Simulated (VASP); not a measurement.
# Li2F (Fm-3m) in VASP: a series of runs

The runs below take Li2F through single point, relaxation of cell and atoms, with PBE.

All numbers are computed with VASP 6.6.1; they aren't measurements. Logs are shortened: lines on timing, memory, paths and dates and some standing lists are left out, and cuts for length are marked.

**1. The cell of the first run**

It takes space group Fm-3m (No. 225, cubic). The conventional cell has a = 5.483 Å, b = 5.483 Å, c = 5.483 Å, α = 90.00°, β = 90.00°, γ = 90.00°. Li (site symmetry -43m) has 4 F at 2.37 Å and 6 Li at 2.74 Å within 3.1 Å. F (site symmetry m-3m) has 8 Li at 2.37 Å within 3.1 Å.

**2. Single point, PBE**

File INCAR:

```
  ALGO = Normal
  EDIFF = 1E-6
  ENCUT = 750
  GGA = PE
  GGA_COMPAT = F
  ISIF = 2
  ISMEAR = 0
  LASPH = T
  LCHARG = F
  LREAL = F
  LWAVE = F
  NBANDS = 14
  NELM = 120
  PREC = Accurate
  SIGMA = 0.1509
```

File KPOINTS:

```
k-points
0
Gamma
  11 11 11
```

File POSCAR:

```
Li2F
1.0
    0.0000000000      2.7415740000      2.7415740000
    2.7415740000      0.0000000000      2.7415740000
    2.7415740000      2.7415740000      0.0000000000
Li F
2 1
Direct
    0.2500000000      0.2500000000      0.2500000000
    0.7500000000      0.7500000000      0.7500000000
    0.0000000000      0.0000000000      0.0000000000
```

Potentials or basis: VASP PAW PBE potentials, release 64 (Li_sv, F).

On the command line:

```
cat potpaw_PBE.64/Li_sv/POTCAR potpaw_PBE.64/F/POTCAR > POTCAR
mpirun -np 1 vasp_std > vasp.out
```

OUTCAR:

```text
EDIFF = 1E-6
   ENCUT = 750
   GGA = PE
   ISIF = 2
   ISMEAR = 0
   LASPH = T
   LREAL = F
   NELM = 120
   PREC = Accurate

 ion  position               nearest neighbor table
   1  0.250  0.250  0.250-
   2  0.750  0.750  0.750-
   3  0.000  0.000  0.000-

  LATTYP: Found a face centered cubic cell.
 ALAT       =     5.4831480000

  Lattice vectors:

 A1 = (   0.0000000000,   2.7415740000,   2.7415740000)
 A2 = (   2.7415740000,   0.0000000000,   2.7415740000)
 A3 = (   2.7415740000,   2.7415740000,   0.0000000000)

Analysis of symmetry for initial positions (statically):
=====================================================================
 Subroutine PRICEL returns:
 Original cell was already a primitive cell.

 Routine SETGRP: Setting up the symmetry group for a
 face centered cubic supercell.

 Subroutine GETGRP returns: Found 48 space group operations
 (whereof 48 operations were pure point group operations)
 out of a pool of 48 trial point group operations.

The static configuration has the point symmetry O_h .

Analysis of symmetry for dynamics (positions and initial velocities):
=====================================================================
 Subroutine PRICEL returns:
 Original cell was already a primitive cell.

 Routine SETGRP: Setting up the symmetry group for a
 face centered cubic supercell.

 Subroutine GETGRP returns: Found 48 space group operations
 (whereof 48 operations were pure point group operations)
 out of a pool of 48 trial point group operations.

The dynamic configuration has the point symmetry O_h .

 Subroutine INISYM returns: Found 48 space group operations
 (whereof 48 operations are pure point group operations),
 and found     1 'primitive' translations

----------------------------------------------------------------------------------------

                                     Primitive cell

  volume of cell :      41.2126

  direct lattice vectors                    reciprocal lattice vectors
     0.000000000  2.741574000  2.741574000    -0.182376985  0.182376985  0.182376985
     2.741574000  0.000000000  2.741574000     0.182376985 -0.182376985  0.182376985
     2.741574000  2.741574000  0.000000000     0.182376985  0.182376985 -0.182376985

  length of vectors
     3.877171133  3.877171133  3.877171133     0.315886204  0.315886204  0.315886204

  position of ions in fractional coordinates (direct lattice)
     0.250000000  0.250000000  0.250000000
[... 90 lines left out ...]
   PSTRESS=    0.0 pullay stress
   NELECT =      13.0000    total number of electrons
   NUPDOWN=      -1.0000    fix difference up-down
   EMIN   =  10.00;   EMAX   =-10.00  energy-range for DOS
   EFERMI =   0.00;   METHOD = LEGACY
   ISMEAR =     0;   SIGMA  =   0.15  broadening in eV -4-tet -1-fermi 0-gaus
   EFERMI_NEDOS =   21; number of points for ismear=-14 and -15
   IALGO  =     38    algorithm
   IMIX   =      4    mixing-type and parameters
     AMIX     =   0.40;   BMIX     =  1.00
     AMIX_MAG =   1.60;   BMIX_MAG =  1.00
  volume/ion in A,a.u.               =      13.74        92.71
  Fermi-wavevector in a.u.,A,eV,Ry     =   1.114413  2.105934 16.897283  1.241915
  Thomas-Fermi vector in A             =   2.251007
   LORBIT       =      0    0 simple, 1 ext, 2 COOP (PROOUT), +10 PAW based schemes
   GGA     = PE    functional components
   LHFCALC =     F    Hartree Fock is set to
   AEXX    =    0.0000 exact exchange contribution
   IVDW    =     0    specifies the selected vdW correction
   LEPSILON=     F    determine dielectric tensor
   LRPA    =     F    only Hartree local field effects (RPA)
 non-spin polarized calculation
 Gauss-broadening in eV      SIGMA  =   0.15
  energy-cutoff  :      750.00
  volume of cell :       41.21
 maximum number of plane-waves:      1940
   NGX = 17   NGY = 17   NGZ = 17

 number of electron      13.0000005 magnetization

 Free energy of the ion-electron system (eV)
  ---------------------------------------------------
  ext. energy  EPLUGINS =         0.00000000
  ---------------------------------------------------
  free energy    TOTEN  =        -9.94802133 eV

  energy without entropy =       -9.93903666  energy(sigma->0) =       -9.94352899

 E-fermi :   2.8157     XC(G=0):  -8.0339

 val. band max:        2.7642838536   @ k =  -0.3636   0.0909   0.0000
 cond. band min:       2.8158451942   @ k =   0.4545   0.1818   0.0000
 fundamental gap:      0.0515613406
 Fermi energy:         2.8157230987

 k-point     1 :       0.0000    0.0000    0.0000
  band No.  band energies     occupation
      1     -45.1553      2.00000
      2     -45.0975      2.00000
      3     -22.3651      2.00000
      4      -3.8253      2.00000
      5      -3.8253      2.00000
      6      -3.8253      2.00000
      7       0.4493      2.00000
      8       8.2060      0.00000
      9       8.2060      0.00000
     10       8.2060      0.00000
     11      12.9648      0.00000
     12      12.9648      0.00000
     13      12.9648      0.00000
     14      15.4984      0.00000
[... 377 lines left out ...]
      1     -45.1432      2.00000
      2     -45.1080      2.00000
      3     -22.3474      2.00000
      4      -4.3173      2.00000
      5      -4.0230      2.00000
      6      -3.8814      2.00000
      7       1.7954      2.00000
      8       6.6336      0.00000
      9       7.3018      0.00000
     10       9.4820      0.00000
     11       9.6452      0.00000
     12      12.2239      0.00000
     13      14.8101      0.00000
     14      15.2361      0.00000

 [... further k-points ...]

------------------------ aborting loop because EDIFF is reached ----------------------------------------

  FORCE on cell =-STRESS in cart. coord.  units (eV):
  Direction    XX          YY          ZZ          XY          YZ          ZX
  --------------------------------------------------------------------------------------
  -------------------------------------------------------------------------------------
  Total       -0.4494255     -0.4494255     -0.4494255      0.0000000     -0.0000000      0.0000000
  in kB      -17.4718304    -17.4718304    -17.4718304      0.0000000     -0.0000000      0.0000000
  external PRESSURE =     -17.4718304 kB  Pullay stress =       0.0000000 kB

 VOLUME and BASIS-vectors are now :
 -----------------------------------------------------------------------------
  energy-cutoff  :      750.00
  volume of cell :       41.21
      direct lattice vectors                 reciprocal lattice vectors
     0.000000000  2.741574000  2.741574000    -0.182376985  0.182376985  0.182376985
     2.741574000  0.000000000  2.741574000     0.182376985 -0.182376985  0.182376985
     2.741574000  2.741574000  0.000000000     0.182376985  0.182376985 -0.182376985

 POSITION                                       TOTAL-FORCE (eV/Angst)
 -----------------------------------------------------------------------------------
      1.37079      1.37079      1.37079         0.000000      0.000000     -0.000000
      4.11236      4.11236      4.11236        -0.000000     -0.000000      0.000000
      0.00000      0.00000      0.00000        -0.000000      0.000000     -0.000000
 -----------------------------------------------------------------------------------
    total drift:                               -0.000000      0.000000      0.000000

  FREE ENERGIE OF THE ION-ELECTRON SYSTEM (eV)
  ---------------------------------------------------
  free  energy   TOTEN  =        -9.9480213254 eV

  energy  without entropy=       -9.9390366645  energy(sigma->0) =       -9.94352899
```

OSZICAR:

```text
N       E                     dE             d eps       ncg     rms          rms(c)
DAV:   1     0.662278095599E+02    0.66228E+02   -0.66738E+03  1568   0.114E+03
DAV:   2    -0.314191560443E+01   -0.69370E+02   -0.65494E+02  1916   0.248E+02
DAV:   3    -0.105429266804E+02   -0.74010E+01   -0.72756E+01  3056   0.529E+01
DAV:   4    -0.106145108045E+02   -0.71584E-01   -0.71547E-01  1662   0.738E+00
DAV:   5    -0.106154341723E+02   -0.92337E-03   -0.92325E-03  2416   0.635E-01    0.457E+00
DAV:   6    -0.999705550515E+01    0.61838E+00   -0.29387E+00  1784   0.977E+00    0.191E+00
DAV:   7    -0.996423538620E+01    0.32820E-01   -0.88404E-02  1880   0.197E+00    0.844E-01
DAV:   8    -0.994800000101E+01    0.16235E-01   -0.32254E-02  2024   0.154E+00    0.163E-01
DAV:   9    -0.994794394358E+01    0.56057E-04   -0.14723E-03  2204   0.329E-01    0.883E-02
DAV:  10    -0.994811315538E+01   -0.16921E-03   -0.36393E-04  1850   0.166E-01    0.865E-02
DAV:  11    -0.994802129120E+01    0.91864E-04   -0.12170E-04  1880   0.103E-01    0.396E-03
DAV:  12    -0.994802132545E+01   -0.34248E-07   -0.14136E-06  2142   0.109E-02
   1 F= -.99480213E+01 E0= -.99435290E+01  d E =-.898466E-02
```

stdout:

```text
POSCAR found type information on POSCAR LiF
 POSCAR found :  2 types and       3 ions
 scaLAPACK will be used
 LDA part: xc-table for (Slater+PW92), standard interpolation
 POSCAR, INCAR and KPOINTS ok, starting setup
 FFT: planning ... GRIDC
 FFT: planning ... GRID_SOFT
 FFT: planning ... GRID
 WAVECAR not read
 entering main loop
```

Run time: 45 s. Hardware: 1 thread of Intel Xeon 8481C, shared host; peak memory 0.22 GiB.

Results:

| Quantity | Value |
| --- | --- |
| Free energy | -9.9480 eV |
| Pressure | -1.7 GPa |
| Band gap on the k mesh | zero (an odd number of electrons rules out a gap without spin polarisation) |

Levels at points of the mesh, in eV from the Fermi level:
```csv
k point,band 5,band 6,band 7,band 8,band 9,band 10
"(0.00, 0.00, 0.00)",-6.64,-6.64,-2.37,5.39,5.39,5.39
```

**3. Relaxation of cell and atoms, PBE**

File INCAR:

```
SYSTEM = Li2F
ALGO = Normal
EDIFF = 1E-7
EDIFFG = -0.01
ENCUT = 750
GGA = PE
GGA_COMPAT = .FALSE.
IBRION = 2
ISIF = 3
ISMEAR = 0
LASPH = .TRUE.
LCHARG = .FALSE.
LREAL = .FALSE.
LWAVE = .FALSE.
NELM = 120
NELMIN = 4
NSW = 80
PREC = Accurate
SIGMA = 0.1509
```

File KPOINTS:

```
k-points
0
G
  11 11 11
  0 0 0
```

POSCAR is that of step 2.

Potentials or basis: VASP PAW PBE potentials, release 64 (Li_sv, F).

On the command line:

```
cat potpaw_PBE.64/Li_sv/POTCAR potpaw_PBE.64/F/POTCAR > POTCAR
mpirun -np 1 vasp_std > vasp.out
```

OUTCAR:

```text
SYSTEM = Li2F
   EDIFF = 1E-7
   EDIFFG = -0.01
   ENCUT = 750
   GGA = PE
   IBRION = 2
   ISIF = 3
   ISMEAR = 0
   LASPH = .TRUE.
   LREAL = .FALSE.
   NELM = 120
   NELMIN = 4
   NSW = 80
   PREC = Accurate

 ion  position               nearest neighbor table
   1  0.250  0.250  0.250-
   2  0.750  0.750  0.750-
   3  0.000  0.000  0.000-

  LATTYP: Found a face centered cubic cell.
 ALAT       =     5.4831480000

  Lattice vectors:

 A1 = (   0.0000000000,   2.7415740000,   2.7415740000)
 A2 = (   2.7415740000,   0.0000000000,   2.7415740000)
 A3 = (   2.7415740000,   2.7415740000,   0.0000000000)

Analysis of symmetry for initial positions (statically):
=====================================================================
 Subroutine PRICEL returns:
 Original cell was already a primitive cell.

 Routine SETGRP: Setting up the symmetry group for a
 face centered cubic supercell.

 Subroutine GETGRP returns: Found 48 space group operations
 (whereof 48 operations were pure point group operations)
 out of a pool of 48 trial point group operations.

The static configuration has the point symmetry O_h .

Analysis of symmetry for dynamics (positions and initial velocities):
=====================================================================
 Subroutine PRICEL returns:
 Original cell was already a primitive cell.

 Routine SETGRP: Setting up the symmetry group for a
 face centered cubic supercell.

 Subroutine GETGRP returns: Found 48 space group operations
 (whereof 48 operations were pure point group operations)
 out of a pool of 48 trial point group operations.

The dynamic configuration has the point symmetry O_h .

 Subroutine INISYM returns: Found 48 space group operations
 (whereof 48 operations are pure point group operations),
 and found     1 'primitive' translations

[... 133 lines left out ...]
   NGX = 17   NGY = 17   NGZ = 17

--------------------------------------- Ionic step        1  -------------------------------------------

 number of electron      13.0000005 magnetization

 Free energy of the ion-electron system (eV)
  ---------------------------------------------------
  ext. energy  EPLUGINS =         0.00000000
  ---------------------------------------------------
  free energy    TOTEN  =        -9.94802139 eV

  energy without entropy =       -9.93903678  energy(sigma->0) =       -9.94352908

------------------------ aborting loop because EDIFF is reached ----------------------------------------

  FORCE on cell =-STRESS in cart. coord.  units (eV):
  Direction    XX          YY          ZZ          XY          YZ          ZX
  --------------------------------------------------------------------------------------
  -------------------------------------------------------------------------------------
  Total       -0.4472676     -0.4472676     -0.4472676      0.0000000      0.0000000     -0.0000000
  in kB      -17.3879392    -17.3879392    -17.3879392      0.0000000      0.0000000     -0.0000000
  external PRESSURE =     -17.3879392 kB  Pullay stress =       0.0000000 kB
[... 98 lines left out ...]
--------------------------------------- Ionic step        4  -------------------------------------------

 number of electron      12.9999999 magnetization

 Free energy of the ion-electron system (eV)
  ---------------------------------------------------
  ext. energy  EPLUGINS =         0.00000000
  ---------------------------------------------------
  free energy    TOTEN  =        -9.96372464 eV

  energy without entropy =       -9.95418476  energy(sigma->0) =       -9.95895470

 E-fermi :   3.2166     XC(G=0):  -8.2746

 val. band max:        3.0532613616   @ k =  -0.4545   0.4545   0.0909
 cond. band min:       3.2322600788   @ k =  -0.3636   0.0909   0.0000
 fundamental gap:      0.1789987171
 Fermi energy:         3.2165927241

 k-point     1 :       0.0000    0.0000    0.0000
  band No.  band energies     occupation
      1     -44.7467      2.00000
      2     -44.6724      2.00000
      3     -22.2861      2.00000
      4      -3.7133      2.00000
      5      -3.7133      2.00000
      6      -3.7133      2.00000
      7       0.8526      2.00000
      8       8.7660      0.00000
      9       8.7660      0.00000
     10       8.7660      0.00000
[... 287 lines left out ...]
 k-point    24 :      -0.1818    0.1818    0.0000
  band No.  band energies     occupation
      1     -44.7311      2.00000
      2     -44.6858      2.00000
      3     -22.2656      2.00000
      4      -4.2460      2.00000
      5      -3.9306      2.00000
      6      -3.7753      2.00000
      7       2.2344      2.00000
      8       7.1709      0.00000
      9       7.9168      0.00000
     10      10.1038      0.00000

 [... further k-points ...]

------------------------ aborting loop because EDIFF is reached ----------------------------------------

  FORCE on cell =-STRESS in cart. coord.  units (eV):
  Direction    XX          YY          ZZ          XY          YZ          ZX
  --------------------------------------------------------------------------------------
  -------------------------------------------------------------------------------------
  Total        0.0002934      0.0002934      0.0002934      0.0000000      0.0000000      0.0000000
  in kB        0.0122218      0.0122218      0.0122218      0.0000000      0.0000000      0.0000000
  external PRESSURE =       0.0122218 kB  Pullay stress =       0.0000000 kB
[... 18 lines left out ...]
  FREE ENERGIE OF THE ION-ELECTRON SYSTEM (eV)
  ---------------------------------------------------
  free  energy   TOTEN  =        -9.9637246377 eV

  energy  without entropy=       -9.9541847577  energy(sigma->0) =       -9.95895470

 reached required accuracy - stopping structural energy minimisation
```

OSZICAR:

```text
N       E                     dE             d eps       ncg     rms          rms(c)
DAV:   1     0.657878319454E+02    0.65788E+02   -0.73633E+03  1120   0.159E+03
DAV:   2    -0.396590397616E+01   -0.69754E+02   -0.66693E+02  1412   0.282E+02
DAV:   3    -0.102049849630E+02   -0.62391E+01   -0.61662E+01  1792   0.727E+01
[... 35 lines left out ...]
DAV:   3    -0.996377146364E+01    0.22020E-03   -0.94905E-04  1174   0.280E-01    0.655E-02
DAV:   4    -0.996372593799E+01    0.45526E-04   -0.80799E-05  1918   0.844E-02    0.970E-03
DAV:   5    -0.996372492440E+01    0.10136E-05   -0.86697E-06  1286   0.279E-02    0.280E-03
DAV:   6    -0.996372466595E+01    0.25845E-06   -0.43600E-07  1482   0.682E-03    0.122E-03
DAV:   7    -0.996372463767E+01    0.28276E-07   -0.54068E-08   598   0.274E-03
   4 F= -.99637246E+01 E0= -.99589547E+01  d E =-.157032E-01
```

Wall time 67 s (1 thread of Intel Xeon 8481C, shared host); peak memory 0.22 GiB.

What came out:

- Free energy: -9.9637 eV
- Relaxed volume: 12.82 Å³/atom
- Relaxed cell: a = 3.789 Å, b = 3.789 Å, c = 3.789 Å, α = 60.00°, β = 60.00°, γ = 60.00°
- Space group after relaxing (to 0.1 Å): Fm-3m (No. 225)
- Energy gained by relaxing: 5.2 meV/atom
- Ionic steps: 4
- Pressure after relaxing: 0.0 GPa
- Band gap on the k mesh: zero (an odd number of electrons rules out a gap without spin polarisation)

Step by step:
```tsv
step	energy change (eV)	largest force (eV/Å)	pressure (GPa)	volume (Å³)
1	0.0000	0.0000	-1.74	41.21
2	-0.0082	0.0000	-1.24	40.33
3	-0.0156	0.0000	-0.14	38.65
4	-0.0157	0.0000	0.00	38.46
```

Final structure:
```xyz
3
Lattice="0.0000 2.6791 2.6791 2.6791 0.0000 2.6791 2.6791 2.6791 0.0000" Properties=species:S:1:pos:R:3 pbc="T T T"
Li    1.3395    1.3395    1.3395
Li    4.0186    4.0186    4.0186
F     2.6791    5.3582    2.6791
```

The gap in the log of VASP goes by the Fermi energy; the results here count the filled bands.